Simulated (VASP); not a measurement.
# InSb3 (Pm-3m) in VASP: single point with PBEsol+D3(BJ)

Aim: the single point of InSb3 with PBEsol+D3(BJ).

Everything below comes from runs of VASP 6.6.1. Logs are shortened: lines on timing, memory, paths and dates and some standing lists are left out, and cuts for length are marked.

## (1) The cell of the first run

It takes space group Pm-3m (No. 221, cubic). Conventional cell: a = 4.652 Å, b = 4.652 Å, c = 4.652 Å, α = 90.00°, β = 90.00°, γ = 90.00°. Within 4.3 Å of In (site symmetry m-3m) lie 12 Sb at 3.29 Å. Sb (site symmetry 4/mmm) has 4 In at 3.29 Å and 8 Sb at 3.29 Å within 4.3 Å. Within 4.3 Å of Sb (site symmetry 4/mmm) lie 4 In at 3.29 Å and 8 Sb at 3.29 Å.

## (2) Single point, PBEsol+D3(BJ)

INCAR

```
SYSTEM = InSb3
ALGO = Normal
EDIFF = 1E-6
ENCUT = 520
GGA = PS
ISIF = 2
ISMEAR = 0
IVDW = 12
LASPH = .TRUE.
LCHARG = .FALSE.
LREAL = .FALSE.
LWAVE = .FALSE.
NBANDS = 38
NELM = 80
PREC = Accurate
SIGMA = 0.15
```

KPOINTS

```
k-points
0
G
  8 6 6
  0 0 0
```

POSCAR

```
InSb3
1.0
   -4.6518153976      0.0000000000      0.0000000000
    0.0000000000      4.6518153976      4.6518153976
    0.0000000000      4.6518153976     -4.6518153976
In Sb
2 6
Direct
    0.0000000000      0.0000000000      0.0000000000
    0.0000000000      0.5000000000      0.5000000000
    0.5000000000      0.2500000000      0.7500000000
    0.5000000000      0.7500000000      0.2500000000
    0.0000000000      0.5000000000      0.0000000000
    0.0000000000      0.0000000000      0.5000000000
    0.5000000000      0.2500000000      0.2500000000
    0.5000000000      0.7500000000      0.7500000000
```

Potentials or basis: VASP PAW PBE potentials, release 64 (In_d, Sb).

On the command line:

```sh
> cat potpaw_PBE.64/In_d/POTCAR potpaw_PBE.64/Sb/POTCAR > POTCAR
> mpirun -np 1 vasp_std > vasp.out
```

OUTCAR:

```text
SYSTEM = InSb3
   EDIFF = 1E-6
   ENCUT = 520
   GGA = PS
   ISIF = 2
   ISMEAR = 0
   IVDW = 12
   LASPH = .TRUE.
   LREAL = .FALSE.
   NELM = 80
   PREC = Accurate
 IVDW          = 12

 ion  position               nearest neighbor table
   1  0.000  0.000  0.000-   3 3.29   4 3.29   5 3.29   6 3.29   7 3.29   8 3.29   6 3.29   5 3.29
                             3 3.29   4 3.29   7 3.29   8 3.29
   2  0.000  0.500  0.500-   3 3.29   4 3.29   5 3.29   6 3.29   7 3.29   8 3.29   5 3.29   6 3.29
                             3 3.29   4 3.29   7 3.29   8 3.29
   3  0.500  0.250  0.750-   1 3.29   2 3.29   5 3.29   6 3.29   7 3.29   8 3.29   7 3.29   8 3.29
                             1 3.29   2 3.29   5 3.29   6 3.29
   4  0.500  0.750  0.250-   1 3.29   2 3.29   5 3.29   6 3.29   7 3.29   8 3.29   8 3.29   7 3.29
                             1 3.29   2 3.29   5 3.29   6 3.29
   5  0.000  0.500  0.000-   1 3.29   2 3.29   3 3.29   4 3.29   7 3.29   8 3.29   2 3.29   1 3.29
                             3 3.29   4 3.29   7 3.29   8 3.29
   6  0.000  0.000  0.500-   1 3.29   2 3.29   3 3.29   4 3.29   7 3.29   8 3.29   1 3.29   2 3.29
                             3 3.29   4 3.29   7 3.29   8 3.29
   7  0.500  0.250  0.250-   1 3.29   2 3.29   3 3.29   4 3.29   5 3.29   6 3.29   3 3.29   4 3.29
                             1 3.29   2 3.29   5 3.29   6 3.29
   8  0.500  0.750  0.750-   1 3.29   2 3.29   3 3.29   4 3.29   5 3.29   6 3.29   4 3.29   3 3.29
                             1 3.29   2 3.29   5 3.29   6 3.29

  LATTYP: Found a simple tetragonal cell.
 ALAT       =     6.5786604249
 C/A-ratio  =     0.7071067812

  Lattice vectors:

 A1 = (   0.0000000000,   4.6518153976,   4.6518153976)
 A2 = (   0.0000000000,   4.6518153976,  -4.6518153976)
 A3 = (  -4.6518153976,   0.0000000000,   0.0000000000)

Analysis of symmetry for initial positions (statically):
=====================================================================
 Subroutine PRICEL returns following result:

  LATTYP: Found a simple cubic cell.
 ALAT       =     4.6518153976

  Lattice vectors:

 A1 = (  -4.6518153976,   0.0000000000,   0.0000000000)
 A2 = (   0.0000000000,   0.0000000000,   4.6518153976)
 A3 = (   0.0000000000,   4.6518153976,   0.0000000000)

   2 primitive cells build up your supercell.

 Routine SETGRP: Setting up the symmetry group for a
 simple tetragonal supercell.

 Subroutine GETGRP returns: Found 16 space group operations
 (whereof 16 operations were pure point group operations)
 out of a pool of 16 trial point group operations.

The static configuration has the point symmetry D_4h.

Analysis of symmetry for dynamics (positions and initial velocities):
=====================================================================
 Subroutine PRICEL returns following result:

  LATTYP: Found a simple cubic cell.
 ALAT       =     4.6518153976

  Lattice vectors:

 A1 = (  -4.6518153976,   0.0000000000,   0.0000000000)
 A2 = (   0.0000000000,   0.0000000000,   4.6518153976)
 A3 = (   0.0000000000,   4.6518153976,   0.0000000000)

   2 primitive cells build up your supercell.

 Routine SETGRP: Setting up the symmetry group for a
 simple tetragonal supercell.

 Subroutine GETGRP returns: Found 16 space group operations
 (whereof 16 operations were pure point group operations)
 out of a pool of 16 trial point group operations.

The dynamic configuration has the point symmetry D_4h.

 Subroutine INISYM returns: Found 16 space group operations
 (whereof 16 operations are pure point group operations),
 and found     2 'primitive' translations

----------------------------------------------------------------------------------------

                                     Primitive cell

  volume of cell :     100.6624

  direct lattice vectors                    reciprocal lattice vectors
    -4.651815398  0.000000000  0.000000000    -0.214969837  0.000000000  0.000000000
     0.000000000  0.000000000  4.651815398     0.000000000  0.000000000  0.214969837
     0.000000000  4.651815398  0.000000000     0.000000000  0.214969837  0.000000000

  length of vectors
     4.651815398  4.651815398  4.651815398     0.214969837  0.214969837  0.214969837

  position of ions in fractional coordinates (direct lattice)
     0.000000000  0.000000000  0.000000000
     0.500000000  0.500000000  1.000000000
     0.000000000  0.500000000  0.500000000
     0.500000000  0.000000000  0.500000000

  ion indices of the primitive-cell ions
   primitive index   ion index
                 1           1
                 2           3
                 3           5
                 4           7

----------------------------------------------------------------------------------------

 KPOINTS: k-points

Automatic generation of k-mesh.
 Grid dimensions read from file:
 generate k-points for:    8    6    6

 Generating k-lattice:

  Cartesian coordinates                     Fractional coordinates (reciprocal lattice)
    -0.026871230  0.000000000  0.000000000     0.125000000  0.000000000  0.000000000
     0.000000000  0.017914153  0.017914153     0.000000000  0.166666667  0.000000000
     0.000000000  0.017914153 -0.017914153     0.000000000  0.000000000  0.166666667

  Length of vectors
     0.026871230  0.025334438  0.025334438

  Shift w.r.t. Gamma in fractional coordinates (k-lattice)
     0.000000000  0.000000000  0.000000000

 Subroutine IBZKPT returns following result:
 ===========================================

 Found     50 irreducible k-points:

 Following reciprocal coordinates:
            Coordinates               Weight
  0.000000  0.000000  0.000000      1.000000
  0.125000  0.000000  0.000000      2.000000
  0.250000  0.000000  0.000000      2.000000
  0.375000  0.000000  0.000000      2.000000
  0.500000  0.000000  0.000000      1.000000
  0.000000  0.166667  0.000000      4.000000
[... 16 lines left out ...]
  0.250000  0.166667  0.166667      8.000000
  0.375000  0.166667  0.166667      8.000000
 [... further k-points ...]
   k-points           NKPTS =     50   k-points in BZ     NKDIM =     50   number of bands    NBANDS=     38
   number of dos      NEDOS =    301   number of ions     NIONS =      8
   total plane-waves  NPLWV =  90000
   dimension x,y,z NGX =    36 NGY =   50 NGZ =   50
   dimension x,y,z NGXF=    72 NGYF=  100 NGZF=  100
   ions per type =               2   6
   NGX,Y,Z   is equivalent  to a cutoff of  12.87, 12.64, 12.64 a.u.
   NGXF,Y,Z  is equivalent  to a cutoff of  25.73, 25.27, 25.27 a.u.
 SYSTEM =  InSb3
   PREC   = accura    normal or accurate (medium, high low for compatibility)
   ISTART =      0    job   : 0-new  1-cont  2-samecut
   ICHARG =      2    charge: 1-file 2-atom 10-const
   ISPIN  =      1    spin polarized calculation?
   LNONCOLLINEAR =      F non collinear calculations
   LSORBIT =      F    spin-orbit coupling
   LASPH  =      T    aspherical Exc in radial PAW
   ENCUT  =  520.0 eV  38.22 Ry    6.18 a.u.   8.65 12.23 12.23*2*pi/ulx,y,z
   NELM   =     80;   NELMIN=  2; NELMDL= -5     # of ELM steps
   EDIFF  = 0.1E-05   stopping-criterion for ELM
   LREAL  =      F    real-space projection
   EDIFFG = 0.1E-04   stopping-criterion for IOM
   NSW    =      0    number of steps for IOM
   IBRION =     -1    ionic relax: 0-MD 1-quasi-New 2-CG
   NFREE  =      0    steps in history (QN), initial steepest desc. (CG)
   ISIF   =      2    stress and relaxation
   ISYM   =      2    0-nonsym 1-usesym 2-fastsym
   POTIM  = 0.5000    time-step for ionic-motion
   TEBEG  =    0.0;   TEEND  =   0.0 temperature during run
   PSTRESS=    0.0 pullay stress
   NELECT =      56.0000    total number of electrons
   NUPDOWN=      -1.0000    fix difference up-down
   EMIN   =  10.00;   EMAX   =-10.00  energy-range for DOS
   EFERMI =   0.00;   METHOD = LEGACY
   ISMEAR =     0;   SIGMA  =   0.15  broadening in eV -4-tet -1-fermi 0-gaus
   EFERMI_NEDOS =   21; number of points for ismear=-14 and -15
   IALGO  =     38    algorithm
   IMIX   =      4    mixing-type and parameters
     AMIX     =   0.40;   BMIX     =  1.00
     AMIX_MAG =   1.60;   BMIX_MAG =  1.00
  volume/ion in A,a.u.               =      25.17       169.83
  Fermi-wavevector in a.u.,A,eV,Ry     =   1.068657  2.019469 15.538234  1.142028
  Thomas-Fermi vector in A             =   2.204312
   LORBIT       =      0    0 simple, 1 ext, 2 COOP (PROOUT), +10 PAW based schemes
   GGA     = PS    functional components
   LHFCALC =     F    Hartree Fock is set to
   AEXX    =    0.0000 exact exchange contribution
   IVDW    =    12    specifies the selected vdW correction
   LEPSILON=     F    determine dielectric tensor
   LRPA    =     F    only Hartree local field effects (RPA)
 non-spin polarized calculation
 Gauss-broadening in eV      SIGMA  =   0.15
  energy-cutoff  :      520.00
  volume of cell :      201.32
 maximum number of plane-waves:      5530
 NGX is ok and might be reduce to    36

 number of electron      56.0000014 magnetization

 Free energy of the ion-electron system (eV)
  ---------------------------------------------------
  ext. energy  EPLUGINS =         0.00000000
  ---------------------------------------------------
  free energy    TOTEN  =       -32.05739349 eV

  energy without entropy =      -32.02059961  energy(sigma->0) =      -32.03899655

 E-fermi :   8.9033     XC(G=0): -10.6161

 val. band max:        8.9030301662   @ k =   0.1250   0.1667   0.1667
 cond. band min:       8.9049539132   @ k =   0.1250   0.5000   0.3333
 fundamental gap:      0.0019237470
 Fermi energy:         8.9033320334

 k-point     1 :       0.0000    0.0000    0.0000
  band No.  band energies     occupation
      1      -5.6465      2.00000
      2      -5.6093      2.00000
      3      -5.6091      2.00000
      4      -5.5994      2.00000
      5      -5.5994      2.00000
      6      -5.5880      2.00000
[... 30 lines left out ...]
     37      12.9040      0.00000
     38      13.8059      0.00000
[... 941 lines left out ...]
     37      12.5330      0.00000
     38      12.5913      0.00000

 [... further k-points ...]

------------------------ aborting loop because EDIFF is reached ----------------------------------------

 Edisp (eV)   -3.98834

 E8    (eV) :    -2.7711

  FORCE on cell =-STRESS in cart. coord.  units (eV):
  Direction    XX          YY          ZZ          XY          YZ          ZX
  --------------------------------------------------------------------------------------
  -------------------------------------------------------------------------------------
  Total      -0.23527    -0.10557    -0.10557     0.00000     0.00000    -0.00000
  in kB      -1.87232    -0.84016    -0.84016     0.00000     0.00000    -0.00000
  external pressure =       -1.18 kB  Pullay stress =        0.00 kB

 VOLUME and BASIS-vectors are now :
 -----------------------------------------------------------------------------
  energy-cutoff  :      520.00
  volume of cell :      201.32
      direct lattice vectors                 reciprocal lattice vectors
    -4.651815398  0.000000000  0.000000000    -0.214969837  0.000000000  0.000000000
     0.000000000  4.651815398  4.651815398     0.000000000  0.107484919  0.107484919
     0.000000000  4.651815398 -4.651815398     0.000000000  0.107484919 -0.107484919

 POSITION                                       TOTAL-FORCE (eV/Angst)
 -----------------------------------------------------------------------------------
      0.00000      0.00000      0.00000         0.000000      0.000000      0.000000
      0.00000      4.65182      0.00000         0.000000      0.000000      0.000000
     -2.32591      4.65182     -2.32591        -0.000000      0.000000     -0.000000
     -2.32591      4.65182      2.32591        -0.000000     -0.000000     -0.000000
      0.00000      2.32591      2.32591         0.000000      0.000000     -0.000000
      0.00000      2.32591     -2.32591         0.000000      0.000000     -0.000000
     -2.32591      2.32591      0.00000         0.000000     -0.000000      0.000000
     -2.32591      6.97772      0.00000         0.000000      0.000000     -0.000000
 -----------------------------------------------------------------------------------
    total drift:                               -0.000000      0.000000      0.000000

  FREE ENERGIE OF THE ION-ELECTRON SYSTEM (eV)
  ---------------------------------------------------
  free  energy   TOTEN  =       -36.0457357839 eV

  energy  without entropy=      -36.0089419015  energy(sigma->0) =      -36.02733884
```

Run time: 4.1 min. Hardware: 1 thread of Intel Xeon 8481C, shared host; peak memory 0.49 GiB.

What came out:

```
Free energy                : -36.0457 eV
Pressure                   : -0.1 GPa
Band gap on the k mesh     : zero (bands 28 and 29 overlap by 2.14 eV)
Dispersion energy per atom : -0.499 eV
```

Levels at points of the mesh, in eV from the Fermi level:
```tsv
k point	band 26	band 27	band 28	band 29	band 30	band 31
(0.00, 0.00, 0.00)	-1.20	-1.20	-0.29	0.53	0.53	0.53
(0.50, 0.00, 0.00)	-2.37	-1.26	-1.02	2.46	2.46	2.54
(0.00, 0.50, 0.00)	-1.24	-0.52	-0.52	0.35	0.35	0.54
(0.50, 0.50, 0.00)	-1.28	-0.12	-0.12	1.23	1.23	2.00
(0.00, 0.50, 0.50)	-2.36	-1.26	-1.26	-1.02	-1.02	2.46
(0.50, 0.50, 0.50)	-1.51	-1.21	-1.21	-1.20	-1.20	-0.29
```

Caveat: the PAW data sets were made with another functional, which shifts forces and pressure a little; spin-orbit coupling is left out, which moves the levels of the heavy elements.
